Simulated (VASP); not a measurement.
# SnO (Pm-3m) in VASP: further runs

SnO is run at these levels: PBE-based screened hybrid with 25 % exact exchange, PBE, PBEsol-based global hybrid with 25 % exact exchange; tasks: single point, relaxation of cell and atoms.

Everything below comes from runs of VASP 6.6.1. Logs are shortened: lines on timing, memory, paths and dates and some standing lists are left out, and cuts for length are marked.

### Step 1. The cell of the first run

Symmetry: Pm-3m, No. 221, cubic system. Conventional cell: a = 3.132 Å, b = 3.132 Å, c = 3.132 Å, α = 90.00°, β = 90.00°, γ = 90.00°. Within 3.6 Å of Sn (site symmetry m-3m) lie 8 O at 2.71 Å and 6 Sn at 3.13 Å. Within 3.6 Å of O (site symmetry m-3m) lie 8 Sn at 2.71 Å and 6 O at 3.13 Å.

### Step 2. Single point, PBE-based screened hybrid with 25 % exact exchange

POSCAR reads:

```
SnO
1.0
    3.1319300000      0.0000000000      0.0000000000
    0.0000000000      3.1319300000      0.0000000000
    0.0000000000      0.0000000000      3.1319300000
Sn O
1 1
Direct
    0.0000000000      0.0000000000      0.0000000000
    0.5000000000      0.5000000000      0.5000000000
```

INCAR.step1 reads:

```
SYSTEM = SnO
ALGO     = Normal         ! electronic algorithm
EDIFF    = 1E-5           ! SCF threshold, eV
ENCUT    = 520            ! plane-wave cutoff, eV
GGA      = PE             ! functional
ISIF     = 2              ! what is computed and relaxed
ISMEAR   = -1             ! smearing method
LASPH    = .True.         ! aspherical terms in the spheres
LCHARG   = .False.        ! write CHGCAR
LREAL    = .False.        ! projectors in reciprocal space
LWAVE    = .True.         ! write WAVECAR
NBANDS   = 17             ! bands
NELM     = 60             ! most SCF steps
PREC     = Accurate       ! precision mode
SIGMA    = 0.05           ! smearing width, eV
```

INCAR.step2 reads:

```
SYSTEM = SnO
AEXX     = 0.25           ! exact-exchange fraction
ALGO     = Normal         ! electronic algorithm
EDIFF    = 1E-7           ! SCF threshold, eV
ENCUT    = 520            ! plane-wave cutoff, eV
GGA      = PE             ! functional
HFSCREEN = 0.4            ! screening, 1/A
ISIF     = 2              ! what is computed and relaxed
ISMEAR   = -1             ! smearing method
ISTART   = 1            
LASPH    = .True.         ! aspherical terms in the spheres
LCHARG   = .False.        ! write CHGCAR
LHFCALC  = .True.         ! exact exchange
LREAL    = .False.        ! projectors in reciprocal space
LWAVE    = .False.        ! write WAVECAR
NBANDS   = 17             ! bands
NELM     = 60             ! most SCF steps
PREC     = Accurate       ! precision mode
PRECFOCK = Normal       
SIGMA    = 0.05           ! smearing width, eV
```

KPOINTS reads:

```
k-points
0
Gamma
  5 5 5
  0 0 0
```

Potentials or basis: VASP PAW PBE potentials, release 64 (Sn_d, O).

The run is started by

```sh
> cat potpaw_PBE.64/Sn_d/POTCAR potpaw_PBE.64/O/POTCAR > POTCAR
> cp INCAR.step1 INCAR
> mpirun -np 1 vasp_std > vasp.out
> cp INCAR.step2 INCAR
> mpirun -np 1 vasp_std > vasp.out
```

OUTCAR:

```text
SYSTEM = SnO
   AEXX = 0.25
   EDIFF = 1E-7
   ENCUT = 520
   GGA = PE
   HFSCREEN = 0.4
   ISIF = 2
   ISMEAR = -1
   ISTART = 1
   LASPH = .True.
   LHFCALC = .True.
   LREAL = .False.
   NELM = 60
   PREC = Accurate
   PRECFOCK = Normal

 ion  position               nearest neighbor table
   1  0.000  0.000  0.000-   2 2.71   2 2.71   2 2.71   2 2.71   2 2.71   2 2.71   2 2.71   2 2.71

   2  0.500  0.500  0.500-   1 2.71   1 2.71   1 2.71   1 2.71   1 2.71   1 2.71   1 2.71   1 2.71

  LATTYP: Found a simple cubic cell.
 ALAT       =     3.1319300000

  Lattice vectors:

 A1 = (   3.1319300000,   0.0000000000,   0.0000000000)
 A2 = (   0.0000000000,   3.1319300000,   0.0000000000)
 A3 = (   0.0000000000,   0.0000000000,   3.1319300000)

Analysis of symmetry for initial positions (statically):
=====================================================================
 Subroutine PRICEL returns:
 Original cell was already a primitive cell.

 Routine SETGRP: Setting up the symmetry group for a
 simple cubic supercell.

 Subroutine GETGRP returns: Found 48 space group operations
 (whereof 48 operations were pure point group operations)
 out of a pool of 48 trial point group operations.

The static configuration has the point symmetry O_h .

Analysis of symmetry for dynamics (positions and initial velocities):
=====================================================================
 Subroutine PRICEL returns:
 Original cell was already a primitive cell.

 Routine SETGRP: Setting up the symmetry group for a
 simple cubic supercell.

 Subroutine GETGRP returns: Found 48 space group operations
 (whereof 48 operations were pure point group operations)
 out of a pool of 48 trial point group operations.

The dynamic configuration has the point symmetry O_h .

 Subroutine INISYM returns: Found 48 space group operations
 (whereof 48 operations are pure point group operations),
 and found     1 'primitive' translations

----------------------------------------------------------------------------------------

                                     Primitive cell

[... 75 lines left out ...]
   EDIFF  = 0.1E-06   stopping-criterion for ELM
   LREAL  =      F    real-space projection
   EDIFFG = 0.1E-05   stopping-criterion for IOM
   NSW    =      0    number of steps for IOM
   IBRION =     -1    ionic relax: 0-MD 1-quasi-New 2-CG
   NFREE  =      0    steps in history (QN), initial steepest desc. (CG)
   ISIF   =      2    stress and relaxation
   ISYM   =      3    0-nonsym 1-usesym 2-fastsym
   POTIM  = 0.5000    time-step for ionic-motion
   TEBEG  =    0.0;   TEEND  =   0.0 temperature during run
   PSTRESS=    0.0 pullay stress
   NELECT =      20.0000    total number of electrons
   NUPDOWN=      -1.0000    fix difference up-down
   EMIN   =  10.00;   EMAX   =-10.00  energy-range for DOS
   EFERMI =   0.00;   METHOD = LEGACY
   ISMEAR =    -1;   SIGMA  =   0.05  broadening in eV -4-tet -1-fermi 0-gaus
   EFERMI_NEDOS =   21; number of points for ismear=-14 and -15
   IALGO  =     38    algorithm
   IMIX   =      1    mixing-type and parameters
     AMIX     =   0.40;   BMIX     =  1.00
     AMIX_MAG =   1.60;   BMIX_MAG =  1.00
  volume/ion in A,a.u.               =      15.36       103.66
  Fermi-wavevector in a.u.,A,eV,Ry     =   1.418860  2.681256 27.390743  2.013163
  Thomas-Fermi vector in A             =   2.539941
   LORBIT       =      0    0 simple, 1 ext, 2 COOP (PROOUT), +10 PAW based schemes
   GGA     = PE    functional components
   LHFCALC =     T    Hartree Fock is set to
   PRECFOCK=normal    Normal, Fast or Accurate (Low or Medium for compatibility)
   ENCUT4O =  -1.0   cutoff for four orbital integrals eV
   NKREDX  =     1    reduce k-point grid by
   NKREDY  =     1    reduce k-point grid by
   NKREDZ  =     1    reduce k-point grid by
   AEXX    =    0.2500 exact exchange contribution
   HFSCREEN=    0.4000 screening length (either q_TF or 0.3 A-1)
   HFSCREENC=   0.4000 screening length for correlation (either q_TF or 0.3 A-1)
   ENCUTFOCK=  -1.0 apply spherical cutoff to Coloumb kernel
   IVDW    =     0    specifies the selected vdW correction
   LEPSILON=     F    determine dielectric tensor
   LRPA    =     F    only Hartree local field effects (RPA)
 non-spin polarized calculation
  energy-cutoff  :      520.00
  volume of cell :       30.72
 maximum number of plane-waves:       835
 NGX is ok and might be reduce to    24

 number of electron      19.9999986 magnetization

 Free energy of the ion-electron system (eV)
  ---------------------------------------------------
  ext. energy  EPLUGINS =         0.00000000
  ---------------------------------------------------
  free energy    TOTEN  =       -11.41306142 eV

  energy without entropy =      -11.41306139  energy(sigma->0) =      -11.41306141

 E-fermi :   8.0660     XC(G=0):  -9.5559

 val. band max:        7.2017643946   @ k =   0.4000   0.2000   0.0000
 cond. band min:       8.8973875460   @ k =   0.4000   0.4000   0.4000
 fundamental gap:      1.6956231514
 Fermi energy:         8.0660060975

 k-point     1 :       0.0000    0.0000    0.0000
  band No.  band energies     occupation
      1     -15.8444      2.00000
      2     -15.8444      2.00000
      3     -15.5034      2.00000
      4     -15.5034      2.00000
      5     -15.5034      2.00000
      6     -11.9794      2.00000
[... 177 lines left out ...]
      4     -15.4650      2.00000
      5     -15.4650      2.00000
      6     -10.6619      2.00000
[... 9 lines left out ...]
     16      21.0015      0.00000
     17      29.4984      0.00000

------------------------ aborting loop because EDIFF is reached ----------------------------------------

  FORCE on cell =-STRESS in cart. coord.  units (eV):
  Direction    XX          YY          ZZ          XY          YZ          ZX
  --------------------------------------------------------------------------------------
  -------------------------------------------------------------------------------------
  Total       -0.5975203     -0.5975203     -0.5975203      0.0000000      0.0000000      0.0000000
  in kB      -31.1621268    -31.1621268    -31.1621268      0.0000000      0.0000000      0.0000000
  external PRESSURE =     -31.1621268 kB  Pullay stress =       0.0000000 kB

 VOLUME and BASIS-vectors are now :
 -----------------------------------------------------------------------------
  energy-cutoff  :      520.00
  volume of cell :       30.72
      direct lattice vectors                 reciprocal lattice vectors
     3.131930000  0.000000000  0.000000000     0.319291938  0.000000000  0.000000000
     0.000000000  3.131930000  0.000000000     0.000000000  0.319291938  0.000000000
     0.000000000  0.000000000  3.131930000     0.000000000  0.000000000  0.319291938

 POSITION                                       TOTAL-FORCE (eV/Angst)
 -----------------------------------------------------------------------------------
      0.00000      0.00000      0.00000         0.000000      0.000000      0.000000
      1.56597      1.56597      1.56597         0.000000      0.000000      0.000000
 -----------------------------------------------------------------------------------
    total drift:                                0.000000     -0.000000      0.000000

  FREE ENERGIE OF THE ION-ELECTRON SYSTEM (eV)
  ---------------------------------------------------
  free  energy   TOTEN  =       -11.4130614192 eV

  energy  without entropy=      -11.4130613914  energy(sigma->0) =      -11.41306141
```

OUTCAR.step1:

```text
SYSTEM = SnO
   EDIFF = 1E-5
   ENCUT = 520
   GGA = PE
   ISIF = 2
   ISMEAR = -1
   LASPH = .True.
[... 405 lines left out ...]
      0.00000      0.00000      0.00000         0.000000      0.000000      0.000000
      1.56597      1.56597      1.56597         0.000000      0.000000      0.000000
 -----------------------------------------------------------------------------------
    total drift:                                0.000000      0.000000     -0.000000

  FREE ENERGIE OF THE ION-ELECTRON SYSTEM (eV)
  ---------------------------------------------------
  free  energy   TOTEN  =        -9.8441855450 eV

  energy  without entropy=       -9.8441843226  energy(sigma->0) =       -9.84418493
```

OSZICAR.step1:

```text
N       E                     dE             d eps       ncg     rms          rms(c)
DAV:   1     0.151955691797E+03    0.15196E+03   -0.10117E+04   340   0.176E+03
DAV:   2     0.126517357612E+01   -0.15069E+03   -0.14427E+03   396   0.391E+02
DAV:   3    -0.115459426869E+02   -0.12811E+02   -0.12737E+02   365   0.105E+02
DAV:   4    -0.118035791689E+02   -0.25764E+00   -0.25744E+00   419   0.156E+01
DAV:   5    -0.118103487342E+02   -0.67696E-02   -0.67693E-02   453   0.234E+00    0.809E+00
DAV:   6    -0.101461272758E+02    0.16642E+01   -0.11292E+01   399   0.414E+01    0.501E+00
DAV:   7    -0.987278812742E+01    0.27334E+00   -0.18183E+00   391   0.780E+00    0.135E+00
DAV:   8    -0.984492869700E+01    0.27859E-01   -0.17025E-01   390   0.327E+00    0.280E-01
DAV:   9    -0.984412082769E+01    0.80787E-03   -0.49233E-03   430   0.687E-01    0.925E-02
DAV:  10    -0.984422467898E+01   -0.10385E-03   -0.54509E-04   473   0.331E-01    0.382E-02
DAV:  11    -0.984419374962E+01    0.30929E-04   -0.19900E-04   436   0.187E-01    0.239E-02
DAV:  12    -0.984418554500E+01    0.82046E-05   -0.22144E-05   370   0.463E-02
   1 F= -.98441855E+01 E0= -.98441849E+01  d E =-.122244E-05
```

Wall time 4.9 min (1 thread of Intel Xeon 6975P-C (Granite Rapids), shared host); peak memory 0.25 GiB.

Results:

```yaml
Free_energy: -11.4131 eV
Pressure: -3.1 GPa
Band_gap_on_the_k_mesh: 1.70 eV (least direct gap 2.19 eV)
```

Levels at points of the mesh, in eV from the valence-band top:
| k point | band 6 | band 7 | band 8 | band 9 | band 10 | band 11 | band 12 | band 13 | band 14 | band 15 |
| --- | --- | --- | --- | --- | --- | --- | --- | --- | --- | --- |
| (0.00, 0.00, 0.00) | -19.18 | -7.32 | -2.27 | -2.27 | -2.27 | 9.13 | 9.13 | 9.33 | 9.33 | 9.33 |

Caveat: the cell stands under tension; the PAW data sets were made with another functional, which shifts forces and pressure a little; spin-orbit coupling is left out, which moves the levels of the heavy elements; an odd mesh through Γ misses points on the zone boundary, where band edges can lie.

### Step 3. Single point, PBE

INCAR reads:

```
PREC = Accurate
ENCUT = 600
EDIFF = 1E-6
ISMEAR = -1
SIGMA = 0.03
LREAL = F
LASPH = T
NELM = 120
ALGO = Normal
ISIF = 2
LWAVE = F
LCHARG = F
GGA = PE
NBANDS = 17
GGA_COMPAT = F
```

KPOINTS reads:

```
regular mesh
0
Gamma
  5 5 5
```

POSCAR is that of step 2.

Potentials or basis: VASP PAW PBE potentials, release 64 (Sn_d, O).

The run is started by

```sh
> cat potpaw_PBE.64/Sn_d/POTCAR potpaw_PBE.64/O/POTCAR > POTCAR
> mpirun -np 1 vasp_std > vasp.out
```

OUTCAR:

```text
PREC = Accurate
   ENCUT = 600
   EDIFF = 1E-6
   ISMEAR = -1
   LREAL = F
   LASPH = T
   NELM = 120
   ISIF = 2
   GGA = PE

 ion  position               nearest neighbor table
   1  0.000  0.000  0.000-   2 2.71   2 2.71   2 2.71   2 2.71   2 2.71   2 2.71   2 2.71   2 2.71

   2  0.500  0.500  0.500-   1 2.71   1 2.71   1 2.71   1 2.71   1 2.71   1 2.71   1 2.71   1 2.71

  LATTYP: Found a simple cubic cell.
 ALAT       =     3.1319300000

  Lattice vectors:

 A1 = (   3.1319300000,   0.0000000000,   0.0000000000)
 A2 = (   0.0000000000,   3.1319300000,   0.0000000000)
 A3 = (   0.0000000000,   0.0000000000,   3.1319300000)

Analysis of symmetry for initial positions (statically):
=====================================================================
 Subroutine PRICEL returns:
 Original cell was already a primitive cell.

 Routine SETGRP: Setting up the symmetry group for a
 simple cubic supercell.

[... 146 lines left out ...]
  ---------------------------------------------------
  free energy    TOTEN  =        -9.84572361 eV

  energy without entropy =       -9.84572361  energy(sigma->0) =       -9.84572361

 E-fermi :   8.2063     XC(G=0): -11.2632

 val. band max:        7.5859526058   @ k =   0.2000   0.2000   0.2000
 cond. band min:       8.8469380384   @ k =   0.4000   0.4000   0.4000
 fundamental gap:      1.2609854325
 Fermi energy:         8.2063286000

 k-point     1 :       0.0000    0.0000    0.0000
  band No.  band energies     occupation
      1     -13.7050      2.00000
      2     -13.7050      2.00000
      3     -13.3562      2.00000
      4     -13.3562      2.00000
      5     -13.3562      2.00000
      6      -9.8458      2.00000
[... 177 lines left out ...]
      4     -13.3253      2.00000
      5     -13.3253      2.00000
      6      -8.5561      2.00000
[... 9 lines left out ...]
     16      20.3055      0.00000
     17      28.5583      0.00000

------------------------ aborting loop because EDIFF is reached ----------------------------------------

  FORCE on cell =-STRESS in cart. coord.  units (eV):
  Direction    XX          YY          ZZ          XY          YZ          ZX
  --------------------------------------------------------------------------------------
  -------------------------------------------------------------------------------------
  Total        0.0119839      0.0119839      0.0119839      0.0000000     -0.0000000      0.0000000
  in kB        0.6249881      0.6249881      0.6249881      0.0000000     -0.0000000      0.0000000
  external PRESSURE =       0.6249881 kB  Pullay stress =       0.0000000 kB

 VOLUME and BASIS-vectors are now :
 -----------------------------------------------------------------------------
  energy-cutoff  :      600.00
  volume of cell :       30.72
      direct lattice vectors                 reciprocal lattice vectors
     3.131930000  0.000000000  0.000000000     0.319291938  0.000000000  0.000000000
     0.000000000  3.131930000  0.000000000     0.000000000  0.319291938  0.000000000
     0.000000000  0.000000000  3.131930000     0.000000000  0.000000000  0.319291938

 POSITION                                       TOTAL-FORCE (eV/Angst)
 -----------------------------------------------------------------------------------
      0.00000      0.00000      0.00000         0.000000      0.000000      0.000000
      1.56597      1.56597      1.56597         0.000000      0.000000      0.000000
 -----------------------------------------------------------------------------------
    total drift:                               -0.000000      0.000000      0.000000

  FREE ENERGIE OF THE ION-ELECTRON SYSTEM (eV)
  ---------------------------------------------------
  free  energy   TOTEN  =        -9.8457236099 eV

  energy  without entropy=       -9.8457236097  energy(sigma->0) =       -9.84572361
```

OSZICAR:

```text
N       E                     dE             d eps       ncg     rms          rms(c)
DAV:   1     0.157343400316E+03    0.15734E+03   -0.11225E+04   348   0.201E+03
DAV:   2     0.276723577500E+01   -0.15458E+03   -0.14822E+03   380   0.428E+02
DAV:   3    -0.114690694293E+02   -0.14236E+02   -0.14150E+02   355   0.109E+02
DAV:   4    -0.118033381872E+02   -0.33427E+00   -0.33403E+00   410   0.171E+01
DAV:   5    -0.118108979546E+02   -0.75598E-02   -0.75592E-02   443   0.260E+00    0.809E+00
DAV:   6    -0.101491441794E+02    0.16618E+01   -0.11278E+01   409   0.414E+01    0.500E+00
DAV:   7    -0.987407410267E+01    0.27507E+00   -0.18033E+00   394   0.780E+00    0.135E+00
DAV:   8    -0.984686470613E+01    0.27209E-01   -0.17819E-01   390   0.334E+00    0.321E-01
DAV:   9    -0.984565936198E+01    0.12053E-02   -0.54792E-03   412   0.721E-01    0.951E-02
DAV:  10    -0.984576649211E+01   -0.10713E-03   -0.61186E-04   466   0.341E-01    0.421E-02
DAV:  11    -0.984573311573E+01    0.33376E-04   -0.22825E-04   438   0.195E-01    0.266E-02
DAV:  12    -0.984572351731E+01    0.95984E-05   -0.24959E-05   415   0.499E-02    0.231E-03
DAV:  13    -0.984572360992E+01   -0.92606E-07   -0.12133E-06   236   0.943E-03
   1 F= -.98457236E+01 E0= -.98457236E+01  d E =-.230047E-09
```

It took 11 s on 1 thread of Intel Xeon 8481C, shared host; peak memory 0.16 GiB.

Results:

```yaml
Free_energy: -9.8457 eV
Pressure: 0.1 GPa
Band_gap_on_the_k_mesh: 1.26 eV (least direct gap 1.81 eV)
```

Levels at points of the mesh, in eV from the valence-band top:
| k point | band 8 | band 9 | band 10 | band 11 | band 12 | band 13 |
| --- | --- | --- | --- | --- | --- | --- |
| (0.00, 0.00, 0.00) | -1.97 | -1.97 | -1.97 | 8.38 | 8.38 | 8.38 |

Caveat: spin-orbit coupling is left out, which moves the levels of the heavy elements; an odd mesh through Γ misses points on the zone boundary, where band edges can lie.

(Part 1 of 2 ends here.)
